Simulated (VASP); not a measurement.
Here is a VASP 6.6.1 calculation.

File INCAR:

```
SYSTEM = Mn
PREC = Accurate ; ENCUT = 500
EDIFF = 1E-6 ; ISMEAR = -1
SIGMA = 0.1 ; LREAL = .FALSE.
LASPH = .TRUE. ; NELM = 120
ALGO = Normal ; ISIF = 2
LWAVE = .FALSE. ; LCHARG = .TRUE.
GGA = PE ; LELF = .TRUE.
LVHAR = .TRUE. ; NBANDS = 12
GGA_COMPAT = .FALSE.
```

The input KPOINTS:

```
regular mesh
0
G
  8 8 8
  0 0 0
```

File POSCAR:

```
Mn
1.0
   -1.3925877713      1.3925877713      1.3925877713
    1.3925877713     -1.3925877713      1.3925877713
    1.3925877713      1.3925877713     -1.3925877713
Mn
1
Direct
    0.0000000000      0.0000000000      0.0000000000
```

Potentials or basis: VASP PAW PBE potentials, release 64 (Mn_pv).

Command:

```sh
$ cat potpaw_PBE.64/Mn_pv/POTCAR > POTCAR
$ mpirun -np 1 vasp_std > vasp.out
```

Predict the pressure.

-0.4 GPa.

Caveat: the k points lie up to 0.40 Å⁻¹ apart; the run has no spin polarisation. Spin polarisation is off, so any magnetic state and its effect on volume and gap are missing.

The PBE single point behind this took 4.5 s of wall time on one MPI rank of AMD EPYC 7R13 (Zen 3). The host was shared with other jobs.
